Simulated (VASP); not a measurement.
Input of a VASP 6.6.1 run:

File INCAR:

```
SYSTEM = Au3SeCl
  PREC = Accurate
  ENCUT = 500
  EDIFF = 1E-6
  ISMEAR = 0
  SIGMA = 0.05
  LREAL = .FALSE.
  LASPH = .TRUE.
  NELM = 120
  ALGO = Normal
  ISIF = 2
  LWAVE = .FALSE.
  LCHARG = .FALSE.
  GGA = PE
  NBANDS = 31
  GGA_COMPAT = .FALSE.
```

File KPOINTS:

```
regular mesh
0
G
  4 4 4
  0 0 0
```

Contents of POSCAR:

```
Au3SeCl
1.0
    5.7381774170      0.0000000000      0.0000000000
    0.0000000000      5.7381774170      0.0000000000
    0.0000000000      0.0000000000      5.7381774170
Se Cl Au
1 1 3
Direct
    0.0000000000      0.0000000000      0.0000000000
    0.5000000000      0.5000000000      0.5000000000
    0.5000000000      0.5000000000      0.0000000000
    0.5000000000      0.0000000000      0.5000000000
    0.0000000000      0.5000000000      0.5000000000
```

Potentials or basis: VASP PAW PBE potentials, release 64 (Se, Cl, Au).

The run is started by

```sh
$ cat potpaw_PBE.64/Se/POTCAR potpaw_PBE.64/Cl/POTCAR potpaw_PBE.64/Au/POTCAR > POTCAR
$ mpirun -np 1 vasp_std > vasp.out
```

Question: Predict the pressure.

Answer: -6.1 GPa.

Question: Estimate the band gap on the k mesh.

Answer: Zero (bands 23 and 24 overlap by 0.29 eV).

Caveat: the cell stands under tension; spin-orbit coupling is left out, which moves the levels of the heavy elements.

Cost: the PBE single point behind this (5 atoms in its input) took 67 s of wall time on one MPI rank of Intel Xeon 8481C. The host was shared with other jobs.
